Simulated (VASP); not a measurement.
Pd: single point with PBE

Crystal: Pd.

```
CELL_PARAMETERS angstrom
0.00000 1.94000 1.94000
1.94000 0.00000 1.94000
1.94000 1.94000 0.00000
ATOMIC_POSITIONS crystal
Pd 0.00000 0.00000 0.00000
```

```yaml
Program: VASP 6.6.1
Task: single point
Functional: PBE
Potentials_or_basis: VASP PAW PBE potentials, release 64 (Pd)
Cutoff: 500 eV
k_mesh: 8 × 8 × 8
Occupations: gaussian, width 0.1 eV
Spin: no spin polarisation
Dipole_correction: no
Further_INCAR_settings: ALGO = Normal; EDIFF = 1e-06; NBANDS = 11
```

```yaml
Pressure: 9.8 GPa
Band_gap_on_the_k_mesh: zero (bands 5 and 6 overlap by 1.63 eV)
```

Levels at points of the mesh, in eV from the Fermi level:
| k point | band 3 | band 4 | band 5 | band 6 | band 7 | band 8 |
| --- | --- | --- | --- | --- | --- | --- |
| (0.00, 0.00, 0.00) | -2.96 | -2.96 | -1.32 | -1.32 | 17.09 | 21.92 |
| (0.50, 0.00, 0.00) | -3.01 | -0.09 | -0.09 | 0.88 | 7.32 | 16.44 |
| (0.50, 0.50, 0.00) | -0.13 | 0.23 | 0.23 | 3.25 | 10.79 | 13.16 |

Wall time 4.4 s on 1 thread of Intel Xeon 8481C, on a shared host, peak memory 0.12 GiB.

Caveat: the cell stands under pressure.
